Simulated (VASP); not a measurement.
# Rh (P6_3/mmc) in VASP: single point with PBE

Aim: the single point of Rh with PBE.

Everything below comes from runs of VASP 6.6.1. Logs are shortened: lines on timing, memory, paths and dates and some standing lists are left out, and cuts for length are marked.

## (1) The cell of the first run

Symmetry: P6_3/mmc, No. 194, hexagonal system. The conventional cell has a = 2.711 Å, b = 2.711 Å, c = 8.843 Å, α = 90.00°, β = 90.00°, γ = 120.00°. Within 3.6 Å of Rh (site symmetry -3m) lie 12 Rh at 2.71 Å. Within 3.6 Å of Rh (site symmetry -6m2) lie 12 Rh at 2.71 Å.

This isn't the form of Rh at room conditions, which is fcc.

## (2) Single point, PBE

The input, INCAR:

```
SYSTEM = Rh
  PREC = Accurate
  ENCUT = 520
  EDIFF = 1E-7
  ISMEAR = 0
  SIGMA = 0.1
  LREAL = .False.
  LASPH = .True.
  NELM = 60
  ALGO = Fast
  ISIF = 2
  LWAVE = .False.
  LCHARG = .False.
  GGA = PE
  NBANDS = 38
```

The input, KPOINTS:

```
Automatic mesh
0
Gamma
  18 18 6
  0 0 0
```

The input, POSCAR:

```
Rh
1.0
    2.7109104385      0.0000000000      0.0000000000
   -1.3554552193      2.3477173071      0.0000000000
    0.0000000000      0.0000000000      8.8428149578
Rh
4
Direct
    0.0000000000      0.0000000000      0.0000000000
    0.3333333333      0.6666666667      0.2500000000
    0.0000000000      0.0000000000      0.5000000000
    0.6666666667      0.3333333333      0.7500000000
```

Potentials or basis: VASP PAW PBE potentials, release 64 (Rh_pv).

On the command line:

```console
$ cat potpaw_PBE.64/Rh_pv/POTCAR > POTCAR
$ mpirun -np 1 vasp_std > vasp.out
```

OUTCAR:

```text
SYSTEM = Rh
   PREC = Accurate
   ENCUT = 520
   EDIFF = 1E-7
   ISMEAR = 0
   LREAL = .False.
   LASPH = .True.
   NELM = 60
   ISIF = 2
   GGA = PE

 ion  position               nearest neighbor table
   1  0.000  0.000  0.000-   2 2.71   4 2.71   4 2.71   2 2.71   4 2.71   2 2.71
   2  0.333  0.667  0.250-   1 2.71   3 2.71   1 2.71   3 2.71   1 2.71   3 2.71
   3  0.000  0.000  0.500-   2 2.71   4 2.71   4 2.71   2 2.71   4 2.71   2 2.71
   4  0.667  0.333  0.750-   1 2.71   3 2.71   1 2.71   3 2.71   1 2.71   3 2.71

  LATTYP: Found a hexagonal cell.
 ALAT       =     2.7109104385
 C/A-ratio  =     3.2619354857

  Lattice vectors:

 A1 = (   2.7109104385,   0.0000000000,   0.0000000000)
 A2 = (  -1.3554552193,   2.3477173071,   0.0000000000)
 A3 = (   0.0000000000,   0.0000000000,   8.8428149578)

Analysis of symmetry for initial positions (statically):
=====================================================================
 Subroutine PRICEL returns:
 Original cell was already a primitive cell.

 Routine SETGRP: Setting up the symmetry group for a
 hexagonal supercell.

 Subroutine GETGRP returns: Found 24 space group operations
 (whereof 12 operations were pure point group operations)
 out of a pool of 24 trial point group operations.

The static configuration has the point symmetry D_3d.
 The point group associated with its full space group is D_6h.

Analysis of symmetry for dynamics (positions and initial velocities):
=====================================================================
 Subroutine PRICEL returns:
 Original cell was already a primitive cell.

 Routine SETGRP: Setting up the symmetry group for a
 hexagonal supercell.

 Subroutine GETGRP returns: Found 24 space group operations
 (whereof 12 operations were pure point group operations)
 out of a pool of 24 trial point group operations.

The dynamic configuration has the point symmetry D_3d.
 The point group associated with its full space group is D_6h.

 Subroutine INISYM returns: Found 24 space group operations
 (whereof 12 operations are pure point group operations),
 and found     1 'primitive' translations

----------------------------------------------------------------------------------------

                                     Primitive cell

  volume of cell :      56.2797

  direct lattice vectors                    reciprocal lattice vectors
     2.710910439  0.000000000  0.000000000     0.368879763  0.212972830  0.000000000
    -1.355455219  2.347717307  0.000000000     0.000000000  0.425945661  0.000000000
     0.000000000  0.000000000  8.842814958     0.000000000  0.000000000  0.113086161

  length of vectors
     2.710910439  2.710910439  8.842814958     0.425945661  0.425945661  0.113086161

  position of ions in fractional coordinates (direct lattice)
     0.000000000  0.000000000  0.000000000
     0.333333333  0.666666667  0.250000000
     0.000000000  0.000000000  0.500000000
     0.666666667  0.333333333  0.750000000

  ion indices of the primitive-cell ions
   primitive index   ion index
                 1           1
                 2           2
                 3           3
                 4           4

----------------------------------------------------------------------------------------

 KPOINTS: Automatic mesh

Automatic generation of k-mesh.
 Grid dimensions read from file:
 generate k-points for:   18   18    6

 Generating k-lattice:

  Cartesian coordinates                     Fractional coordinates (reciprocal lattice)
     0.020493320  0.011831824  0.000000000     0.055555556 -0.000000000  0.000000000
     0.000000000  0.023663648  0.000000000     0.000000000  0.055555556  0.000000000
     0.000000000  0.000000000  0.018847694     0.000000000  0.000000000  0.166666667

  Length of vectors
     0.023663648  0.023663648  0.018847694

  Shift w.r.t. Gamma in fractional coordinates (k-lattice)
     0.000000000  0.000000000  0.000000000

 Subroutine IBZKPT returns following result:
 ===========================================

 Found    148 irreducible k-points:

 Following reciprocal coordinates:
            Coordinates               Weight
  0.000000  0.000000  0.000000      1.000000
  0.055556  0.000000  0.000000      6.000000
  0.111111  0.000000  0.000000      6.000000
  0.166667  0.000000  0.000000      6.000000
  0.222222  0.000000  0.000000      6.000000
  0.277778  0.000000  0.000000      6.000000
[... 16 lines left out ...]
  0.333333  0.111111  0.000000     12.000000
  0.388889  0.111111  0.000000     12.000000
 [... further k-points ...]
   k-points           NKPTS =    148   k-points in BZ     NKDIM =    148   number of bands    NBANDS=     38
   number of dos      NEDOS =    301   number of ions     NIONS =      4
   total plane-waves  NPLWV =  28000
   dimension x,y,z NGX =    20 NGY =   20 NGZ =   70
   dimension x,y,z NGXF=    40 NGYF=   40 NGZF=  140
   ions per type =               4
   NGX,Y,Z   is equivalent  to a cutoff of  12.26, 12.26, 13.16 a.u.
   NGXF,Y,Z  is equivalent  to a cutoff of  24.53, 24.53, 26.32 a.u.
 SYSTEM =  Rh
   PREC   = accura    normal or accurate (medium, high low for compatibility)
   ISTART =      0    job   : 0-new  1-cont  2-samecut
   ICHARG =      2    charge: 1-file 2-atom 10-const
   ISPIN  =      1    spin polarized calculation?
   LNONCOLLINEAR =      F non collinear calculations
   LSORBIT =      F    spin-orbit coupling
   LASPH  =      T    aspherical Exc in radial PAW
   ENCUT  =  520.0 eV  38.22 Ry    6.18 a.u.   5.04  5.04 16.44*2*pi/ulx,y,z
   NELM   =     60;   NELMIN=  2; NELMDL= -5     # of ELM steps
   EDIFF  = 0.1E-06   stopping-criterion for ELM
   LREAL  =      F    real-space projection
   EDIFFG = 0.1E-05   stopping-criterion for IOM
   NSW    =      0    number of steps for IOM
   IBRION =     -1    ionic relax: 0-MD 1-quasi-New 2-CG
   NFREE  =      0    steps in history (QN), initial steepest desc. (CG)
   ISIF   =      2    stress and relaxation
   ISYM   =      2    0-nonsym 1-usesym 2-fastsym
   POTIM  = 0.5000    time-step for ionic-motion
   TEBEG  =    0.0;   TEEND  =   0.0 temperature during run
   PSTRESS=    0.0 pullay stress
   NELECT =      60.0000    total number of electrons
   NUPDOWN=      -1.0000    fix difference up-down
   EMIN   =  10.00;   EMAX   =-10.00  energy-range for DOS
   EFERMI =   0.00;   METHOD = LEGACY
   ISMEAR =     0;   SIGMA  =   0.10  broadening in eV -4-tet -1-fermi 0-gaus
   EFERMI_NEDOS =   21; number of points for ismear=-14 and -15
   IALGO  =     68    algorithm
   IMIX   =      4    mixing-type and parameters
     AMIX     =   0.40;   BMIX     =  1.00
     AMIX_MAG =   1.60;   BMIX_MAG =  1.00
  volume/ion in A,a.u.               =      14.07        94.95
  Fermi-wavevector in a.u.,A,eV,Ry     =   1.672405  3.160387 38.054650  2.796938
  Thomas-Fermi vector in A             =   2.757558
   LORBIT       =      0    0 simple, 1 ext, 2 COOP (PROOUT), +10 PAW based schemes
   GGA     = PE    functional components
   LHFCALC =     F    Hartree Fock is set to
   AEXX    =    0.0000 exact exchange contribution
   IVDW    =     0    specifies the selected vdW correction
   LEPSILON=     F    determine dielectric tensor
   LRPA    =     F    only Hartree local field effects (RPA)
 non-spin polarized calculation
 RMM-DIIS sequential band-by-band and
 Gauss-broadening in eV      SIGMA  =   0.10
  energy-cutoff  :      520.00
  volume of cell :       56.28
 maximum number of plane-waves:      1539
   NGX = 11   NGY = 11   NGZ = 33

 number of electron      59.9999991 magnetization

 Free energy of the ion-electron system (eV)
  ---------------------------------------------------
  ext. energy  EPLUGINS =         0.00000000
  ---------------------------------------------------
  free energy    TOTEN  =       -28.97338596 eV

  energy without entropy =      -28.94332115  energy(sigma->0) =      -28.95835355

 E-fermi :  11.5128     XC(G=0): -13.8826

 val. band max:       11.5078724699   @ k =   0.2778   0.0556   0.3333
 cond. band min:      11.5143219039   @ k =   0.1667   0.1111   0.3333
 fundamental gap:      0.0064494340
 Fermi energy:        11.5127510373

 k-point     1 :       0.0000    0.0000    0.0000
  band No.  band energies     occupation
      1     -35.5253      2.00000
      2     -35.1968      2.00000
      3     -35.1879      2.00000
      4     -34.9437      2.00000
      5     -34.9437      2.00000
      6     -34.9069      2.00000
[... 30 lines left out ...]
     37      19.8814      0.00000
     38      25.8670      0.00000

 k-point     2 :       0.0556    0.0000    0.0000
  band No.  band energies     occupation
      1     -35.5187      2.00000
      2     -35.1983      2.00000
      3     -35.1899      2.00000
      4     -34.9591      2.00000
      5     -34.9486      2.00000
      6     -34.9186      2.00000
[... 30 lines left out ...]
     37      19.8652      0.00000
     38      25.9822      0.00000

 k-point     3 :       0.1111    0.0000    0.0000
  band No.  band energies     occupation
      1     -35.4993      2.00000
      2     -35.2045      2.00000
      3     -35.1980      2.00000
      4     -35.0028      2.00000
      5     -34.9627      2.00000
      6     -34.9514      2.00000
[... 30 lines left out ...]
     37      19.8225      0.00000
     38      26.2873      0.00000

 k-point     4 :       0.1667    0.0000    0.0000
  band No.  band energies     occupation
      1     -35.4687      2.00000
      2     -35.2207      2.00000
      3     -35.2198      2.00000
      4     -35.0677      2.00000
      5     -35.0023      2.00000
      6     -34.9839      2.00000
[... 30 lines left out ...]
     37      19.7708      0.00000
     38      26.5721      0.00000
[... 703 lines left out ...]
      4     -35.2949      2.00000
      5     -35.2640      2.00000
      6     -35.0955      2.00000
[... 30 lines left out ...]
     37      20.0302      0.00000
     38      22.0796      0.00000

 k-point    23 :       0.3333    0.1111    0.0000
  band No.  band energies     occupation
      1     -35.4516      2.00000
      2     -35.4288      2.00000
      3     -35.3506      2.00000
      4     -35.3177      2.00000
      5     -35.2532      2.00000
      6     -35.1140      2.00000
[... 30 lines left out ...]
     37      20.7882      0.00000
     38      21.0860      0.00000

 k-point    24 :       0.3889    0.1111    0.0000
  band No.  band energies     occupation
      1     -35.4879      2.00000
      2     -35.4602      2.00000
      3     -35.3875      2.00000
      4     -35.3514      2.00000
      5     -35.2031      2.00000
      6     -35.1271      2.00000
[... 30 lines left out ...]
     37      20.7668      0.00000
     38      20.8157      0.00000

 [... further k-points ...]
[... 5 lines left out ...]
  --------------------------------------------------------------------------------------
  -------------------------------------------------------------------------------------
  Total        0.0151330      0.0151330      0.0066477     -0.0000000      0.0000000      0.0000000
  in kB        0.4308090      0.4308090      0.1892490     -0.0000000      0.0000000      0.0000000
  external PRESSURE =       0.3502890 kB  Pullay stress =       0.0000000 kB

 VOLUME and BASIS-vectors are now :
 -----------------------------------------------------------------------------
  energy-cutoff  :      520.00
  volume of cell :       56.28
      direct lattice vectors                 reciprocal lattice vectors
     2.710910439  0.000000000  0.000000000     0.368879763  0.212972830  0.000000000
    -1.355455219  2.347717307  0.000000000     0.000000000  0.425945661  0.000000000
     0.000000000  0.000000000  8.842814958     0.000000000  0.000000000  0.113086161

 POSITION                                       TOTAL-FORCE (eV/Angst)
 -----------------------------------------------------------------------------------
      0.00000      0.00000      0.00000         0.000000     -0.000000     -0.000000
     -0.00000      1.56514      2.21070        -0.000000      0.000000      0.000000
      0.00000      0.00000      4.42141         0.000000     -0.000000     -0.000000
      1.35546      0.78257      6.63211         0.000000     -0.000000     -0.000000
 -----------------------------------------------------------------------------------
    total drift:                                0.000000     -0.000000      0.000000

  FREE ENERGIE OF THE ION-ELECTRON SYSTEM (eV)
  ---------------------------------------------------
  free  energy   TOTEN  =       -28.9733859551 eV

  energy  without entropy=      -28.9433211463  energy(sigma->0) =      -28.95835355
```

Wall time 2.5 min (1 thread of Intel Xeon 6975P-C (Granite Rapids), shared host); peak memory 0.33 GiB.

What came out:

```
Free energy            : -28.9734 eV
Pressure               : 0.0 GPa
Band gap on the k mesh : zero (bands 30 and 31 overlap by 1.92 eV)
```
